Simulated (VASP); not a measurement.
# GeSe5 (R32) in VASP: single point with PBE

Aim: the single point of GeSe5 with PBE.

Program: VASP 6.6.1. These are calculated values, not measurements. Logs are shortened: lines on timing, memory, paths and dates and some standing lists are left out, and cuts for length are marked.

## (1) The cell of the first run

The structure is trigonal, space group R32 (No. 155). Conventional cell: a = 7.680 Å, b = 7.680 Å, c = 11.269 Å, α = 90.00°, β = 90.00°, γ = 120.00°. Ge (site symmetry 32) has 2 Se at 2.19 Å within 2.9 Å. Se (site symmetry 2) has 4 Se at 2.42 to 3.31 Å within 3.4 Å. Within 2.9 Å of Se (site symmetry 3) lie 1 Ge at 2.19 Å.

The cell was generated, and may not be a known phase.

## (2) Single point, PBE

INCAR

```
SYSTEM = GeSe5
PREC     = Accurate       ! precision mode
ENCUT    = 500            ! plane-wave cutoff, eV
EDIFF    = 1E-6           ! SCF threshold, eV
ISMEAR   = 0              ! smearing method
SIGMA    = 0.2            ! smearing width, eV
LREAL    = .False.        ! projectors in reciprocal space
LASPH    = .True.         ! aspherical terms in the spheres
NELM     = 120            ! most SCF steps
ALGO     = Normal         ! electronic algorithm
ISIF     = 2              ! what is computed and relaxed
LWAVE    = .False.        ! write WAVECAR
LCHARG   = .True.         ! write CHGCAR
GGA      = PE             ! functional
LELF     = .True.         ! ELF
LVHAR    = .True.       
NBANDS   = 31             ! bands
GGA_COMPAT= .False.
```

KPOINTS

```
regular mesh
0
Gamma
  3 3 3
  0 0 0
```

POSCAR

```
GeSe5
1.0
    3.8399911080      2.2170198982      3.7563537824
   -3.8399911080      2.2170198982      3.7563537824
    0.0000000000     -4.4340398014      3.7563537795
Ge Se
1 5
Direct
    0.0000000000      0.0000000000      0.0000000000
    0.6820059358      0.3179940642      0.5000000000
    0.5000000000      0.6820059358      0.3179940642
    0.3179940642      0.5000000000      0.6820059358
    0.8059746232      0.8059746232      0.8059746232
    0.1940253768      0.1940253768      0.1940253768
```

Potentials or basis: VASP PAW PBE potentials, release 64 (Ge_d, Se).

On the command line:

```bash
cat potpaw_PBE.64/Ge_d/POTCAR potpaw_PBE.64/Se/POTCAR > POTCAR
mpirun -np 1 vasp_std > vasp.out
```

OUTCAR:

```text
SYSTEM = GeSe5
   PREC = Accurate
   ENCUT = 500
   EDIFF = 1E-6
   ISMEAR = 0
   LREAL = .False.
   LASPH = .True.
   NELM = 120
   ISIF = 2
   GGA = PE

 ion  position               nearest neighbor table
   1  0.000  0.000  0.000-   5 2.19   6 2.19
   2  0.682  0.318  0.500-   3 2.42   4 2.42
   3  0.500  0.682  0.318-   4 2.42   2 2.42
   4  0.318  0.500  0.682-   3 2.42   2 2.42
   5  0.806  0.806  0.806-   1 2.19
   6  0.194  0.194  0.194-   1 2.19

  LATTYP: Found a trigonal (rhomboedric) cell.
 ALAT       =     5.8112737569
 COS(alpha) =     0.1267315623

  Lattice vectors:

 A1 = (   3.8399911080,   2.2170198982,   3.7563537824)
 A2 = (  -3.8399911080,   2.2170198982,   3.7563537824)
 A3 = (   0.0000000000,  -4.4340398014,   3.7563537795)

Analysis of symmetry for initial positions (statically):
=====================================================================
 Subroutine PRICEL returns:
 Original cell was already a primitive cell.

 Routine SETGRP: Setting up the symmetry group for a
 trigonal (rhombohedral) supercell.

 Subroutine GETGRP returns: Found  6 space group operations
 (whereof  6 operations were pure point group operations)
 out of a pool of 12 trial point group operations.

The static configuration has the point symmetry D_3 .

Analysis of symmetry for dynamics (positions and initial velocities):
=====================================================================
 Subroutine PRICEL returns:
 Original cell was already a primitive cell.

 Routine SETGRP: Setting up the symmetry group for a
 trigonal (rhombohedral) supercell.

 Subroutine GETGRP returns: Found  6 space group operations
 (whereof  6 operations were pure point group operations)
 out of a pool of 12 trial point group operations.

The dynamic configuration has the point symmetry D_3 .

 Subroutine INISYM returns: Found  6 space group operations
 (whereof  6 operations are pure point group operations),
 and found     1 'primitive' translations

----------------------------------------------------------------------------------------

                                     Primitive cell

  volume of cell :     191.8746

  direct lattice vectors                    reciprocal lattice vectors
     3.839991108  2.217019898  3.756353782     0.130208635  0.075175990  0.088738536
    -3.839991108  2.217019898  3.756353782    -0.130208635  0.075175990  0.088738536
     0.000000000 -4.434039801  3.756353779     0.000000000 -0.150351981  0.088738535

  length of vectors
     5.811273757  5.811273757  5.811273757     0.174585927  0.174585927  0.174585927

  position of ions in fractional coordinates (direct lattice)
     0.000000000  0.000000000  0.000000000
     0.682005936  0.317994064  0.500000000
     0.500000000  0.682005936  0.317994064
     0.317994064  0.500000000  0.682005936
     0.805974623  0.805974623  0.805974623
     0.194025377  0.194025377  0.194025377

  ion indices of the primitive-cell ions
   primitive index   ion index
                 1           1
                 2           2
                 3           3
                 4           4
                 5           5
                 6           6

----------------------------------------------------------------------------------------

 KPOINTS: regular mesh

Automatic generation of k-mesh.
 Grid dimensions read from file:
 generate k-points for:    3    3    3

 Generating k-lattice:

  Cartesian coordinates                     Fractional coordinates (reciprocal lattice)
     0.043402878  0.025058663  0.029579512     0.333333333 -0.000000000 -0.000000000
    -0.043402878  0.025058663  0.029579512    -0.000000000  0.333333333 -0.000000000
     0.000000000 -0.050117327  0.029579512    -0.000000000 -0.000000000  0.333333333

  Length of vectors
     0.058195309  0.058195309  0.058195309

  Shift w.r.t. Gamma in fractional coordinates (k-lattice)
     0.000000000  0.000000000  0.000000000

 Subroutine IBZKPT returns following result:
 ===========================================

 Found      6 irreducible k-points:

 Following reciprocal coordinates:
            Coordinates               Weight
  0.000000  0.000000  0.000000      1.000000
  0.333333  0.000000  0.000000      6.000000
  0.333333  0.333333  0.000000      6.000000
 -0.333333  0.333333  0.000000      6.000000
  0.333333  0.333333  0.333333      2.000000
 -0.333333  0.333333  0.333333      6.000000
   k-points           NKPTS =      6   k-points in BZ     NKDIM =      6   number of bands    NBANDS=     31
   number of dos      NEDOS =    301   number of ions     NIONS =      6
   total plane-waves  NPLWV =  74088
   dimension x,y,z NGX =    42 NGY =   42 NGZ =   42
   dimension x,y,z NGXF=    84 NGYF=   84 NGZF=   84
   ions per type =               1   5
   NGX,Y,Z   is equivalent  to a cutoff of  12.02, 12.02, 12.02 a.u.
   NGXF,Y,Z  is equivalent  to a cutoff of  24.03, 24.03, 24.03 a.u.
 SYSTEM =  GeSe5
   PREC   = accura    normal or accurate (medium, high low for compatibility)
   ISTART =      0    job   : 0-new  1-cont  2-samecut
   ICHARG =      2    charge: 1-file 2-atom 10-const
   ISPIN  =      1    spin polarized calculation?
   LNONCOLLINEAR =      F non collinear calculations
   LSORBIT =      F    spin-orbit coupling
   LASPH  =      T    aspherical Exc in radial PAW
   ENCUT  =  500.0 eV  36.75 Ry    6.06 a.u.  10.60 10.60 10.60*2*pi/ulx,y,z
   NELM   =    120;   NELMIN=  2; NELMDL= -5     # of ELM steps
   EDIFF  = 0.1E-05   stopping-criterion for ELM
   LREAL  =      F    real-space projection
   EDIFFG = 0.1E-04   stopping-criterion for IOM
   NSW    =      0    number of steps for IOM
   IBRION =     -1    ionic relax: 0-MD 1-quasi-New 2-CG
   NFREE  =      0    steps in history (QN), initial steepest desc. (CG)
   ISIF   =      2    stress and relaxation
   ISYM   =      2    0-nonsym 1-usesym 2-fastsym
   POTIM  = 0.5000    time-step for ionic-motion
   TEBEG  =    0.0;   TEEND  =   0.0 temperature during run
   PSTRESS=    0.0 pullay stress
   NELECT =      44.0000    total number of electrons
   NUPDOWN=      -1.0000    fix difference up-down
   EMIN   =  10.00;   EMAX   =-10.00  energy-range for DOS
   EFERMI =   0.00;   METHOD = LEGACY
   ISMEAR =     0;   SIGMA  =   0.20  broadening in eV -4-tet -1-fermi 0-gaus
   EFERMI_NEDOS =   21; number of points for ismear=-14 and -15
   IALGO  =     38    algorithm
   IMIX   =      4    mixing-type and parameters
     AMIX     =   0.40;   BMIX     =  1.00
     AMIX_MAG =   1.60;   BMIX_MAG =  1.00
  volume/ion in A,a.u.               =      31.98       215.81
  Fermi-wavevector in a.u.,A,eV,Ry     =   1.002043  1.893587 13.661488  1.004091
  Thomas-Fermi vector in A             =   2.134505
   LORBIT       =      0    0 simple, 1 ext, 2 COOP (PROOUT), +10 PAW based schemes
   GGA     = PE    functional components
   LHFCALC =     F    Hartree Fock is set to
   AEXX    =    0.0000 exact exchange contribution
   IVDW    =     0    specifies the selected vdW correction
   LEPSILON=     F    determine dielectric tensor
   LRPA    =     F    only Hartree local field effects (RPA)
 non-spin polarized calculation
 Gauss-broadening in eV      SIGMA  =   0.20
  energy-cutoff  :      500.00
  volume of cell :      191.87
 maximum number of plane-waves:      4882
 NGX is ok and might be reduce to    42

 number of electron      43.9999997 magnetization

 Free energy of the ion-electron system (eV)
  ---------------------------------------------------
  ext. energy  EPLUGINS =         0.00000000
  ---------------------------------------------------
  free energy    TOTEN  =       -20.33003838 eV

  energy without entropy =      -20.32939264  energy(sigma->0) =      -20.32971551

 E-fermi :   1.8398     XC(G=0):  -8.1356

 val. band max:        1.4635120886   @ k =   0.3333   0.3333   0.3333
 cond. band min:       2.1658125893   @ k =   0.0000   0.0000   0.0000
 fundamental gap:      0.7023005007
 Fermi energy:         1.8397674754

 k-point     1 :       0.0000    0.0000    0.0000
  band No.  band energies     occupation
      1     -24.1379      2.00000
      2     -24.1379      2.00000
      3     -24.1371      2.00000
      4     -24.0359      2.00000
      5     -24.0359      2.00000
      6     -13.8701      2.00000
[... 23 lines left out ...]
     30       8.3776      0.00000
     31       8.3776      0.00000

 k-point     2 :       0.3333    0.0000    0.0000
  band No.  band energies     occupation
      1     -24.1379      2.00000
      2     -24.1379      2.00000
      3     -24.1371      2.00000
      4     -24.0359      2.00000
      5     -24.0359      2.00000
      6     -13.8132      2.00000
[... 23 lines left out ...]
     30       7.7385      0.00000
     31       8.2381      0.00000

 k-point     3 :       0.3333    0.3333    0.0000
  band No.  band energies     occupation
      1     -24.1379      2.00000
      2     -24.1379      2.00000
      3     -24.1371      2.00000
      4     -24.0359      2.00000
      5     -24.0358      2.00000
      6     -13.7847      2.00000
[... 23 lines left out ...]
     30       7.8307      0.00000
     31       8.1835      0.00000

 k-point     4 :      -0.3333    0.3333    0.0000
  band No.  band energies     occupation
      1     -24.1379      2.00000
      2     -24.1379      2.00000
      3     -24.1371      2.00000
      4     -24.0359      2.00000
      5     -24.0358      2.00000
      6     -13.7735      2.00000
[... 23 lines left out ...]
     30       7.9928      0.00000
     31       8.3131      0.00000

 k-point     5 :       0.3333    0.3333    0.3333
  band No.  band energies     occupation
      1     -24.1379      2.00000
      2     -24.1379      2.00000
      3     -24.1371      2.00000
      4     -24.0359      2.00000
      5     -24.0358      2.00000
      6     -13.7764      2.00000
[... 23 lines left out ...]
     30       7.9934      0.00000
     31       8.2249      0.00000

 k-point     6 :      -0.3333    0.3333    0.3333
  band No.  band energies     occupation
      1     -24.1379      2.00000
      2     -24.1379      2.00000
      3     -24.1371      2.00000
      4     -24.0358      2.00000
      5     -24.0358      2.00000
      6     -13.7565      2.00000
[... 23 lines left out ...]
     30       7.7597      0.00000
     31       8.3225      0.00000

------------------------ aborting loop because EDIFF is reached ----------------------------------------

  FORCE on cell =-STRESS in cart. coord.  units (eV):
  Direction    XX          YY          ZZ          XY          YZ          ZX
  --------------------------------------------------------------------------------------
  -------------------------------------------------------------------------------------
  Total        0.3051877      0.3051877     -0.0375529      0.0000000      0.0000000      0.0000000
  in kB        2.5483562      2.5483562     -0.3135713      0.0000000      0.0000000      0.0000000
  external PRESSURE =       1.5943803 kB  Pullay stress =       0.0000000 kB

 VOLUME and BASIS-vectors are now :
 -----------------------------------------------------------------------------
  energy-cutoff  :      500.00
  volume of cell :      191.87
      direct lattice vectors                 reciprocal lattice vectors
     3.839991108  2.217019898  3.756353782     0.130208635  0.075175990  0.088738536
    -3.839991108  2.217019898  3.756353782    -0.130208635  0.075175990  0.088738536
     0.000000000 -4.434039801  3.756353779     0.000000000 -0.150351981  0.088738535

 POSITION                                       TOTAL-FORCE (eV/Angst)
 -----------------------------------------------------------------------------------
      0.00000      0.00000      0.00000         0.000000     -0.000000      0.000000
      1.39780     -0.00000      5.63453         0.020620     -0.000000      0.000000
     -0.69890      1.21053      5.63453        -0.010310      0.017857      0.000000
     -0.69890     -1.21053      5.63453        -0.010310     -0.017857     -0.000000
      0.00000     -0.00000      9.08258         0.000000      0.000000     -0.001058
      0.00000     -0.00000      2.18648         0.000000     -0.000000      0.001058
 -----------------------------------------------------------------------------------
    total drift:                               -0.000000      0.000000     -0.000000

  FREE ENERGIE OF THE ION-ELECTRON SYSTEM (eV)
  ---------------------------------------------------
  free  energy   TOTEN  =       -20.3300383764 eV

  energy  without entropy=      -20.3293926354  energy(sigma->0) =      -20.32971551
```

Run time: 55 s. Hardware: 1 thread of Intel Xeon 8481C, shared host; peak memory 0.25 GiB.

Results:

| Property | Result |
| --- | --- |
| Free energy | -20.3300 eV |
| Pressure | 0.2 GPa |
| Largest force | 0.021 eV/Å |
| Band gap on the k mesh | 0.70 eV (least direct gap 1.16 eV) |

Forces on the atoms (eV/Å):
```
Ge   0.000  0.000  0.000
Se   0.021  0.000  0.000
Se  -0.010  0.018  0.000
Se  -0.010 -0.018  0.000
Se   0.000  0.000 -0.001
Se   0.000  0.000  0.001
```

Stress tensor (GPa, compression positive):
```
 0.25  0.00  0.00
 0.00  0.25  0.00
 0.00  0.00 -0.03
```

A k mesh can miss the band edges.
